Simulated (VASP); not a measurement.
# AlRuBr2 (P4/nmm) in VASP: single point with PBE

Aim: the single point of AlRuBr2 with PBE.

Program: VASP 6.6.1. These are calculated values, not measurements. Logs are shortened: lines on timing, memory, paths and dates and some standing lists are left out, and cuts for length are marked.

### Step 1. The cell of the first run

It takes space group P4/nmm (No. 129, tetragonal). Conventional cell: a = 4.246 Å, b = 4.246 Å, c = 9.985 Å, α = 90.00°, β = 90.00°, γ = 90.00°. Al (site symmetry 4mm) has 9 Br at 3.10 to 4.16 Å and 4 Ru at 3.25 Å and 4 Al at 4.25 Å within 4.3 Å. Within 3.6 Å of Ru (site symmetry -4m2) lie 4 Br at 2.71 Å and 4 Ru at 3.00 Å and 4 Al at 3.25 Å. Within 3.6 Å of Br (site symmetry 4mm) lie 4 Ru at 2.71 Å and 4 Al at 3.10 Å. Br (site symmetry -4m2) has 8 Br at 3.00 to 3.92 Å and 4 Al at 3.30 Å within 4.0 Å.

The cell was built from a structure type or drawn by symmetry, and may not be a known phase.

### Step 2. Single point, PBE, collinear spin, ferromagnetic start

INCAR reads:

```
  PREC = Accurate
  ENCUT = 520
  EDIFF = 1E-7
  ISMEAR = 0
  SIGMA = 0.1
  LREAL = F
  LASPH = T
  NELM = 150
  ALGO = Normal
  ISIF = 2
  LWAVE = F
  LCHARG = F
  ISPIN = 2
  MAGMOM = 0 0 1 1 0 0 0 0
  LORBIT = 11
  LMAXMIX = 4
  GGA = PE
  NBANDS = 45
```

KPOINTS reads:

```
regular mesh
0
Gamma
  4 4 2
```

POSCAR reads:

```
AlRuBr2
1.0
    4.2459233000      0.0000000000      0.0000000000
    0.0000000000      4.2459233000      0.0000000000
    0.0000000000      0.0000000000      9.9850031300
Al Ru Br
2 2 4
Direct
    0.5000000000      0.0000000000      0.7531499900
    0.0000000000      0.5000000000      0.2468500100
    0.0000000000      0.0000000000      0.0000000000
    0.5000000000      0.5000000000      0.0000000000
    0.5000000000      0.0000000000      0.1694000100
    0.0000000000      0.5000000000      0.8305999900
    0.0000000000      0.0000000000      0.5000000000
    0.5000000000      0.5000000000      0.5000000000
```

Potentials or basis: VASP PAW PBE potentials, release 64 (Al, Ru_pv, Br).

Started as:

```bash
> cat potpaw_PBE.64/Al/POTCAR potpaw_PBE.64/Ru_pv/POTCAR potpaw_PBE.64/Br/POTCAR > POTCAR
> mpirun -np 1 vasp_std > vasp.out
```

OUTCAR:

```text
PREC = Accurate
   ENCUT = 520
   EDIFF = 1E-7
   ISMEAR = 0
   LREAL = F
   LASPH = T
   NELM = 150
   ISIF = 2
   ISPIN = 2
   LORBIT = 11
   GGA = PE

 ion  position               nearest neighbor table
   1  0.500  0.000  0.753-   3 3.25   4 3.25   4 3.25   3 3.25
   2  0.000  0.500  0.247-   3 3.25   4 3.25   3 3.25   4 3.25
   3  0.000  0.000  0.000-   5 2.71   6 2.71   6 2.71   5 2.71   4 3.00   4 3.00   4 3.00   4 3.00
                             1 3.25   2 3.25   2 3.25   1 3.25
   4  0.500  0.500  0.000-   5 2.71   6 2.71   5 2.71   6 2.71   3 3.00   3 3.00   3 3.00   3 3.00
                             2 3.25   1 3.25   2 3.25   1 3.25
   5  0.500  0.000  0.169-   3 2.71   4 2.71   4 2.71   3 2.71
   6  0.000  0.500  0.831-   3 2.71   4 2.71   3 2.71   4 2.71
   7  0.000  0.000  0.500-
   8  0.500  0.500  0.500-

  LATTYP: Found a simple tetragonal cell.
 ALAT       =     4.2459233000
 C/A-ratio  =     2.3516682767

  Lattice vectors:

 A1 = (   4.2459233000,   0.0000000000,   0.0000000000)
 A2 = (   0.0000000000,   4.2459233000,   0.0000000000)
 A3 = (   0.0000000000,   0.0000000000,   9.9850031300)

Analysis of symmetry for initial positions (statically):
=====================================================================
 Subroutine PRICEL returns:
 Original cell was already a primitive cell.

 Routine SETGRP: Setting up the symmetry group for a
 simple tetragonal supercell.

 Subroutine GETGRP returns: Found 16 space group operations
 (whereof  8 operations were pure point group operations)
 out of a pool of 16 trial point group operations.

The static configuration has the point symmetry D_2d.
 The point group associated with its full space group is D_4h.

Analysis of symmetry for dynamics (positions and initial velocities):
=====================================================================
 Subroutine PRICEL returns:
 Original cell was already a primitive cell.

 Routine SETGRP: Setting up the symmetry group for a
 simple tetragonal supercell.

 Subroutine GETGRP returns: Found 16 space group operations
 (whereof  8 operations were pure point group operations)
 out of a pool of 16 trial point group operations.

The dynamic configuration has the point symmetry D_2d.
 The point group associated with its full space group is D_4h.

Analysis of structural, dynamic, and magnetic symmetry:
=====================================================================
[... 152 lines left out ...]
  ---------------------------------------------------
  ext. energy  EPLUGINS =         0.00000000
  ---------------------------------------------------
  free energy    TOTEN  =       -27.48815950 eV

  energy without entropy =      -27.43839806  energy(sigma->0) =      -27.46327878

 E-fermi :   5.1599     XC(G=0):  -9.9319

 val. band max:        5.1558970372   @ k =   0.0000   0.0000   0.5000
 cond. band min:       5.1836326612   @ k =   0.0000   0.0000   0.0000
 fundamental gap:      0.0277356240
 Fermi energy:         5.1599350703

 spin component 1

 k-point     1 :       0.0000    0.0000    0.0000
  band No.  band energies     occupation
      1     -37.6285      1.00000
      2     -37.6285      1.00000
      3     -37.5682      1.00000
      4     -37.5298      1.00000
      5     -37.4669      1.00000
      6     -37.4669      1.00000
[... 541 lines left out ...]
     42       9.8813      0.00000
     43      10.2751      0.00000
 Fermi energy:         5.1599350703

 spin component 2

 k-point     1 :       0.0000    0.0000    0.0000
  band No.  band energies     occupation
      1     -36.5964      1.00000
      2     -36.5964      1.00000
      3     -36.4686      1.00000
      4     -36.4286      1.00000
      5     -36.4286      1.00000
      6     -36.4286      1.00000
[... 541 lines left out ...]
     42      10.3347      0.00000
     43      10.3551      0.00000
 [bands above 43 left out]

------------------------ aborting loop because EDIFF is reached ----------------------------------------

  FORCE on cell =-STRESS in cart. coord.  units (eV):
  Direction    XX          YY          ZZ          XY          YZ          ZX
  --------------------------------------------------------------------------------------
  -------------------------------------------------------------------------------------
  Total        1.1111587      1.1111587     -6.2476793      0.0000000      0.0000000     -0.0000000
  in kB        9.8899522      9.8899522    -55.6079409      0.0000000      0.0000000     -0.0000000
  external PRESSURE =     -11.9426788 kB  Pullay stress =       0.0000000 kB

 VOLUME and BASIS-vectors are now :
 -----------------------------------------------------------------------------
  energy-cutoff  :      520.00
  volume of cell :      180.01
      direct lattice vectors                 reciprocal lattice vectors
     4.245923300  0.000000000  0.000000000     0.235520034  0.000000000  0.000000000
     0.000000000  4.245923300  0.000000000     0.000000000  0.235520034  0.000000000
     0.000000000  0.000000000  9.985003130     0.000000000  0.000000000  0.100150194

 POSITION                                       TOTAL-FORCE (eV/Angst)
 -----------------------------------------------------------------------------------
      2.12296      0.00000      7.52021         0.000000      0.000000      0.140670
      0.00000      2.12296      2.46480         0.000000      0.000000     -0.140670
      0.00000      0.00000      0.00000         0.000000      0.000000      0.000000
      2.12296      2.12296      0.00000         0.000000      0.000000      0.000000
      2.12296      0.00000      1.69146         0.000000      0.000000     -0.595501
      0.00000      2.12296      8.29354        -0.000000      0.000000      0.595501
      0.00000      0.00000      4.99250         0.000000      0.000000      0.000000
      2.12296      2.12296      4.99250         0.000000      0.000000      0.000000
 -----------------------------------------------------------------------------------
    total drift:                                0.000000     -0.000000     -0.000000

  FREE ENERGIE OF THE ION-ELECTRON SYSTEM (eV)
  ---------------------------------------------------
  free  energy   TOTEN  =       -27.4881595029 eV

  energy  without entropy=      -27.4383980626  energy(sigma->0) =      -27.46327878

 total charge

# of ion       s       p       d       tot
------------------------------------------
    1        0.583   0.133   0.000   0.715
    2        0.583   0.133   0.000   0.715
    3        0.204   6.115   6.084  12.403
    4        0.204   6.115   6.084  12.403
    5        1.629   3.086   0.083   4.798
    6        1.629   3.086   0.083   4.798
    7        1.644   3.103   0.027   4.775
    8        1.644   3.103   0.027   4.775
--------------------------------------------------
tot          8.122  24.874  12.388  45.383

 magnetization (x)

# of ion       s       p       d       tot
------------------------------------------
    1        0.004  -0.002   0.000   0.002
    2        0.004  -0.002   0.000   0.002
    3        0.007   0.010   1.395   1.412
    4        0.007   0.010   1.395   1.412
    5        0.007   0.111   0.009   0.126
    6        0.007   0.111   0.009   0.126
    7        0.001   0.019  -0.000   0.020
    8        0.001   0.019  -0.000   0.020
--------------------------------------------------
tot          0.038   0.274   2.807   3.120
```

stdout:

```text
POSCAR found type information on POSCAR AlRuBr
 POSCAR found :  3 types and       8 ions
 scaLAPACK will be used
 LDA part: xc-table for (Slater+PW92), standard interpolation
 POSCAR, INCAR and KPOINTS ok, starting setup
 FFT: planning ... GRIDC
 FFT: planning ... GRID_SOFT
 FFT: planning ... GRID
 WAVECAR not read
 entering main loop
```

It took 26 min on 1 thread of Oxide Virtual Turin-like, shared host; peak memory 0.4 GiB.

Results:

```
Free energy                                           : -27.4882 eV
Pressure                                              : -1.2 GPa
Largest force                                         : 0.596 eV/Å
Net moment                                            : 3.34 μB per cell
Site moments                                          : Al +0.00; Ru +1.41; Br +0.13, +0.02 (each value once) μB
Valence electrons inside the program's atomic spheres : Al 0.71; Ru 12.40; Br 4.80, 4.78 (each value once)
```

Forces on the atoms (eV/Å):
```
Al   0.000  0.000  0.141
Al   0.000  0.000 -0.141
Ru   0.000  0.000  0.000
Ru   0.000  0.000  0.000
Br   0.000  0.000 -0.596
Br   0.000  0.000  0.596
Br   0.000  0.000  0.000
Br   0.000  0.000  0.000
```

Caveat: the k points lie up to 0.37 Å⁻¹ apart.
